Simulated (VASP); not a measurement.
# CdS (I-4m2) in VASP: notebook

The runs below take CdS through relaxation of the atoms, with PBE.

All numbers are computed with VASP 6.6.1; they aren't measurements. Logs are shortened: lines on timing, memory, paths and dates and some standing lists are left out, and cuts for length are marked.

**1. The cell of the first run**

The structure is tetragonal, space group I-4m2 (No. 119). Conventional cell: a = 4.125 Å, b = 4.125 Å, c = 5.716 Å, α = 90.00°, β = 90.00°, γ = 90.00°. Cd (site symmetry -4m2) has 4 S at 2.51 Å within 3.3 Å. S (site symmetry -4m2) has 4 Cd at 2.51 Å within 3.3 Å.

**2. Relaxation of the atoms, PBE (z stretched by -2 %)**

INCAR

```
SYSTEM = CdS
PREC     = Accurate       ! precision mode
ENCUT    = 520            ! plane-wave cutoff, eV
EDIFF    = 1E-6           ! SCF threshold, eV
ISMEAR   = -1             ! smearing method
SIGMA    = 0.02           ! smearing width, eV
LREAL    = .False.        ! projectors in reciprocal space
LASPH    = .True.         ! aspherical terms in the spheres
NELM     = 60             ! most SCF steps
ALGO     = Normal         ! electronic algorithm
ISIF     = 2              ! what is computed and relaxed
LWAVE    = .False.        ! write WAVECAR
LCHARG   = .False.        ! write CHGCAR
GGA      = PE             ! functional
IBRION   = 2              ! ionic algorithm
NSW      = 80             ! ionic steps
EDIFFG   = -0.02          ! ionic threshold
```

KPOINTS

```
Automatic mesh
0
Gamma
  13 13 13
  0 0 0
```

POSCAR

```
CdS
1.0
    0.0000000000      2.9165000000      2.8581700000
    2.9165000000      0.0000000000      2.8581700000
    2.9165000000      2.9165000000      0.0000000000
Cd S
1 1
Direct
    0.0000000000      0.0000000000      0.0000000000
    0.2500000000      0.2500000000      0.2500000000
```

Potentials or basis: VASP PAW PBE potentials, release 64 (Cd, S).

Command:

```bash
$ cat potpaw_PBE.64/Cd/POTCAR potpaw_PBE.64/S/POTCAR > POTCAR
$ mpirun -np 1 vasp_std > vasp.out
```

OUTCAR:

```text
SYSTEM = CdS
   PREC = Accurate
   ENCUT = 520
   EDIFF = 1E-6
   ISMEAR = -1
   LREAL = .False.
   LASPH = .True.
   NELM = 60
   ISIF = 2
   GGA = PE
   IBRION = 2
   NSW = 80
   EDIFFG = -0.02

 ion  position               nearest neighbor table
   1  0.000  0.000  0.000-   2 2.51   2 2.51   2 2.51   2 2.51
   2  0.250  0.250  0.250-   1 2.51   1 2.51   1 2.51   1 2.51

  LATTYP: Found a body centered tetragonal cell.
 ALAT       =     4.1245538547
 C/A-ratio  =     1.3859292911

  Lattice vectors:

 A1 = (   0.0000000000,  -2.9165000000,  -2.8581700000)
 A2 = (   0.0000000000,   2.9165000000,  -2.8581700000)
 A3 = (   2.9165000000,   0.0000000000,   2.8581700000)

Analysis of symmetry for initial positions (statically):
=====================================================================
 Subroutine PRICEL returns:
 Original cell was already a primitive cell.

 Routine SETGRP: Setting up the symmetry group for a
 body centered tetragonal supercell.

 Subroutine GETGRP returns: Found  8 space group operations
 (whereof  8 operations were pure point group operations)
 out of a pool of 16 trial point group operations.

The static configuration has the point symmetry D_2d.

Analysis of symmetry for dynamics (positions and initial velocities):
=====================================================================
 Subroutine PRICEL returns:
 Original cell was already a primitive cell.

 Routine SETGRP: Setting up the symmetry group for a
 body centered tetragonal supercell.

 Subroutine GETGRP returns: Found  8 space group operations
 (whereof  8 operations were pure point group operations)
 out of a pool of 16 trial point group operations.

The dynamic configuration has the point symmetry D_2d.

 Subroutine INISYM returns: Found  8 space group operations
 (whereof  8 operations are pure point group operations),
 and found     1 'primitive' translations

----------------------------------------------------------------------------------------

                                     Primitive cell

  volume of cell :      48.6230

  direct lattice vectors                    reciprocal lattice vectors
     0.000000000  2.916500000  2.858170000    -0.171438368  0.171438368  0.174937110
     2.916500000  0.000000000  2.858170000     0.171438368 -0.171438368  0.174937110
     2.916500000  2.916500000  0.000000000     0.171438368  0.171438368 -0.174937110

  length of vectors
     4.083516622  4.083516622  4.124553855     0.298973612  0.298973612  0.298973612

  position of ions in fractional coordinates (direct lattice)
     0.000000000  0.000000000  0.000000000
     0.250000000  0.250000000  0.250000000

  ion indices of the primitive-cell ions
   primitive index   ion index
                 1           1
                 2           2

----------------------------------------------------------------------------------------

 KPOINTS: Automatic mesh

Automatic generation of k-mesh.
 Grid dimensions read from file:
 generate k-points for:   13   13   13

 Generating k-lattice:

  Cartesian coordinates                     Fractional coordinates (reciprocal lattice)
    -0.013187567  0.013187567  0.013456701     0.076923077  0.000000000  0.000000000
     0.013187567 -0.013187567  0.013456701     0.000000000  0.076923077  0.000000000
     0.013187567  0.013187567 -0.013456701     0.000000000  0.000000000  0.076923077

  Length of vectors
     0.022997970  0.022997970  0.022997970

  Shift w.r.t. Gamma in fractional coordinates (k-lattice)
     0.000000000  0.000000000  0.000000000

 Subroutine IBZKPT returns following result:
 ===========================================

 Found    196 irreducible k-points:

 Following reciprocal coordinates:
            Coordinates               Weight
  0.000000  0.000000  0.000000      1.000000
  0.076923 -0.000000  0.000000      8.000000
  0.153846  0.000000  0.000000      8.000000
  0.230769 -0.000000  0.000000      8.000000
  0.307692  0.000000  0.000000      8.000000
  0.384615  0.000000  0.000000      8.000000
[... 16 lines left out ...]
  0.384615  0.153846  0.000000      8.000000
  0.461538  0.153846  0.000000      8.000000
 [... further k-points ...]
   k-points           NKPTS =    196   k-points in BZ     NKDIM =    196   number of bands    NBANDS=     13
   number of dos      NEDOS =    301   number of ions     NIONS =      2
   total plane-waves  NPLWV =  28800
   dimension x,y,z NGX =    30 NGY =   30 NGZ =   32
   dimension x,y,z NGXF=    60 NGYF=   60 NGZF=   64
   ions per type =               1   1
   NGX,Y,Z   is equivalent  to a cutoff of  12.21, 12.21, 12.90 a.u.
   NGXF,Y,Z  is equivalent  to a cutoff of  24.43, 24.43, 25.80 a.u.
 SYSTEM =  CdS
   PREC   = accura    normal or accurate (medium, high low for compatibility)
   ISTART =      0    job   : 0-new  1-cont  2-samecut
   ICHARG =      2    charge: 1-file 2-atom 10-const
   ISPIN  =      1    spin polarized calculation?
   LNONCOLLINEAR =      F non collinear calculations
   LSORBIT =      F    spin-orbit coupling
   LASPH  =      T    aspherical Exc in radial PAW
   ENCUT  =  520.0 eV  38.22 Ry    6.18 a.u.   7.59  7.59  7.67*2*pi/ulx,y,z
   NELM   =     60;   NELMIN=  2; NELMDL= -5     # of ELM steps
   EDIFF  = 0.1E-05   stopping-criterion for ELM
   LREAL  =      F    real-space projection
   EDIFFG = -.2E-01   stopping-criterion for IOM
   NSW    =     80    number of steps for IOM
   IBRION =      2    ionic relax: 0-MD 1-quasi-New 2-CG
   NFREE  =      1    steps in history (QN), initial steepest desc. (CG)
   ISIF   =      2    stress and relaxation
   ISYM   =      2    0-nonsym 1-usesym 2-fastsym
   POTIM  = 0.5000    time-step for ionic-motion
   TEBEG  =    0.0;   TEEND  =   0.0 temperature during run
   PSTRESS=    0.0 pullay stress
   NELECT =      18.0000    total number of electrons
   NUPDOWN=      -1.0000    fix difference up-down
   EMIN   =  10.00;   EMAX   =-10.00  energy-range for DOS
   EFERMI =   0.00;   METHOD = LEGACY
   ISMEAR =    -1;   SIGMA  =   0.02  broadening in eV -4-tet -1-fermi 0-gaus
   EFERMI_NEDOS =   21; number of points for ismear=-14 and -15
   IALGO  =     38    algorithm
   IMIX   =      4    mixing-type and parameters
     AMIX     =   0.40;   BMIX     =  1.00
     AMIX_MAG =   1.60;   BMIX_MAG =  1.00
  volume/ion in A,a.u.               =      24.31       164.06
  Fermi-wavevector in a.u.,A,eV,Ry     =   1.175488  2.221351 18.800161  1.381773
  Thomas-Fermi vector in A             =   2.311868
   LORBIT       =      0    0 simple, 1 ext, 2 COOP (PROOUT), +10 PAW based schemes
   GGA     = PE    functional components
   LHFCALC =     F    Hartree Fock is set to
   AEXX    =    0.0000 exact exchange contribution
   IVDW    =     0    specifies the selected vdW correction
   LEPSILON=     F    determine dielectric tensor
   LRPA    =     F    only Hartree local field effects (RPA)
 conjugate gradient relaxation of ions
 non-spin polarized calculation
  energy-cutoff  :      520.00
  volume of cell :       48.62
 maximum number of plane-waves:      1331
   NGX = 15   NGY = 15   NGZ = 15

 number of electron      18.0000002 magnetization

 Free energy of the ion-electron system (eV)
  ---------------------------------------------------
  ext. energy  EPLUGINS =         0.00000000
  ---------------------------------------------------
  free energy    TOTEN  =        -6.09665074 eV

  energy without entropy =       -6.09665074  energy(sigma->0) =       -6.09665074

 E-fermi :   1.8721     XC(G=0):  -9.2455

 val. band max:        1.5284201148   @ k =   0.0000   0.0000   0.0000
 cond. band min:       2.6826128865   @ k =   0.0000   0.0000   0.0000
 fundamental gap:      1.1541927718
 Fermi energy:         1.8721350055

 k-point     1 :       0.0000    0.0000    0.0000
  band No.  band energies     occupation
      1     -11.0059      2.00000
      2      -6.3180      2.00000
      3      -6.3180      2.00000
      4      -6.3058      2.00000
      5      -5.8109      2.00000
      6      -5.8018      2.00000
      7       1.4695      2.00000
      8       1.4695      2.00000
      9       1.5284      2.00000
     10       2.6826      0.00000
     11       8.0317      0.00000
     12       8.0317      0.00000
     13       8.0378      0.00000

 k-point     2 :       0.0769   -0.0000    0.0000
  band No.  band energies     occupation
      1     -10.9805      2.00000
      2      -6.3087      2.00000
      3      -6.3038      2.00000
      4      -6.2909      2.00000
      5      -5.8113      2.00000
      6      -5.8028      2.00000
      7       0.9845      2.00000
      8       1.4179      2.00000
      9       1.4609      2.00000
     10       3.1141      0.00000
     11       7.9099      0.00000
     12       8.1129      0.00000
     13       8.1243      0.00000

 k-point     3 :       0.1538    0.0000    0.0000
  band No.  band energies     occupation
      1     -10.9101      2.00000
      2      -6.2838      2.00000
      3      -6.2758      2.00000
      4      -6.2285      2.00000
      5      -5.8106      2.00000
      6      -5.8041      2.00000
      7       0.1094      2.00000
      8       1.2796      2.00000
      9       1.3289      2.00000
     10       3.7540      0.00000
     11       7.7201      0.00000
     12       8.3063      0.00000
     13       8.3406      0.00000
[... 305 lines left out ...]
 k-point    23 :       0.3846    0.1538    0.0000
  band No.  band energies     occupation
      1     -10.6160      2.00000
      2      -6.1812      2.00000
      3      -6.1529      2.00000
      4      -5.9204      2.00000
      5      -5.7571      2.00000
      6      -5.6822      2.00000
      7      -1.9424      2.00000
      8       0.3720      2.00000
      9       0.4209      2.00000
     10       5.2435      0.00000
     11       7.2654      0.00000
     12       8.6707      0.00000
     13       9.1907      0.00000

 k-point    24 :       0.4615    0.1538    0.0000
  band No.  band energies     occupation
      1     -10.5497      2.00000
      2      -6.1666      2.00000
      3      -6.1413      2.00000
      4      -5.8590      2.00000
      5      -5.7538      2.00000
      6      -5.4754      2.00000
      7      -2.5619      2.00000
      8       0.1524      2.00000
      9       0.3739      2.00000
     10       5.2990      0.00000
     11       7.5501      0.00000
     12       8.9147      0.00000
     13       9.0843      0.00000

 [... further k-points ...]
[... 5 lines left out ...]
  --------------------------------------------------------------------------------------
  -------------------------------------------------------------------------------------
  Total        1.3766400      1.3766400      1.4606292      0.0000000      0.0000000      0.0000000
  in kB       45.3616614     45.3616614     48.1291878      0.0000000      0.0000000      0.0000000
  external PRESSURE =      46.2841702 kB  Pullay stress =       0.0000000 kB

 VOLUME and BASIS-vectors are now :
 -----------------------------------------------------------------------------
  energy-cutoff  :      520.00
  volume of cell :       48.62
      direct lattice vectors                 reciprocal lattice vectors
     0.000000000  2.916500000  2.858170000    -0.171438368  0.171438368  0.174937110
     2.916500000  0.000000000  2.858170000     0.171438368 -0.171438368  0.174937110
     2.916500000  2.916500000  0.000000000     0.171438368  0.171438368 -0.174937110

 POSITION                                       TOTAL-FORCE (eV/Angst)
 -----------------------------------------------------------------------------------
      0.00000      0.00000      0.00000         0.000000      0.000000      0.000000
      1.45825      1.45825      1.42908        -0.000000     -0.000000     -0.000000
 -----------------------------------------------------------------------------------
    total drift:                                0.000001      0.000001      0.000005

  FREE ENERGIE OF THE ION-ELECTRON SYSTEM (eV)
  ---------------------------------------------------
  free  energy   TOTEN  =        -6.0966507389 eV

  energy  without entropy=       -6.0966507389  energy(sigma->0) =       -6.09665074

 reached required accuracy - stopping structural energy minimisation
```

Run time: 2.1 min. Hardware: 1 thread of Oxide Virtual Turin-like, shared host; peak memory 0.24 GiB.

What came out:

| Property | Result |
| --- | --- |
| Free energy | -6.0967 eV |
| Pressure after relaxing | 4.6 GPa |
| Band gap on the k mesh | 1.15 eV |

Final structure:
```
CELL_PARAMETERS angstrom
0.00000 2.91650 2.85817
2.91650 0.00000 2.85817
2.91650 2.91650 0.00000
ATOMIC_POSITIONS crystal
Cd 0.00000 0.00000 0.00000
S 0.25000 0.25000 0.25000
```

Levels at points of the mesh, in eV from the valence-band top:
```
           k point  band 5  band 6  band 7  band 8  band 9  band 10  band 11  band 12  band 13
(0.00, 0.00, 0.00)   -7.34   -7.33   -0.06   -0.06    0.00     1.15     6.50     6.50     6.51
```

Caveat: the cell differs from its parent crystal (z stretched by -2 %). A k mesh can miss the band edges.

(Part 1 of 2 ends here.)
